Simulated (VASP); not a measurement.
Wanted: the native input for a VASP 6.6.1 run.

```yaml
Task: relaxation of shape and atoms at fixed volume
Functional: PBE
Potentials_or_basis: VASP PAW PBE potentials, release 64 (Ir)
Cutoff: 600 eV
k_mesh: 18 × 18 × 18
Occupations: fermi-dirac, width 0.05 eV
Spin: no spin polarisation
Dipole_correction: no
Further_INCAR_settings: ALGO = Normal; EDIFF = 1e-06; IBRION = 2; EDIFFG = -0.005; NSW = 50; ISIF = 4
```

The structure of Ir lies in POSCAR:

```
Ir
1.0
   -2.2142118203      2.2142118203      1.2569345903
    2.2142118203     -2.2142118203      1.2569345903
    2.2142118203      2.2142118203     -1.2569345903
Ir
2
Direct
   -0.3750000000     -0.1250000000     -0.2500000000
    0.3750000000      0.1250000000      0.2500000000
```

The input as run:

INCAR

```
SYSTEM = Ir
ALGO = Normal
EDIFF = 1E-6
EDIFFG = -0.005
ENCUT = 600
GGA = PE
IBRION = 2
ISIF = 4
ISMEAR = -1
LASPH = .TRUE.
LCHARG = .FALSE.
LREAL = .FALSE.
LWAVE = .FALSE.
NELM = 80
NSW = 50
PREC = Accurate
SIGMA = 0.05
```

KPOINTS

```
k-points
0
G
  18 18 18
  0 0 0
```

Potentials or basis: VASP PAW PBE potentials, release 64 (Ir).

Launch:

```console
$ cat potpaw_PBE.64/Ir/POTCAR > POTCAR
$ mpirun -np 1 vasp_std > vasp.out
```

It gave:

The energy gained by relaxing is 13.0 meV/atom. The ionic steps are 4. The pressure after relaxing is 147.3 GPa and the band gap on the k mesh is zero (bands 9 and 10 overlap by 4.02 eV).

Caveat: spin-orbit coupling is left out, which moves the levels of the heavy elements.

Wall time 10 min on 1 thread of Intel Xeon 8259CL (shared host), peak memory 0.31 GiB.
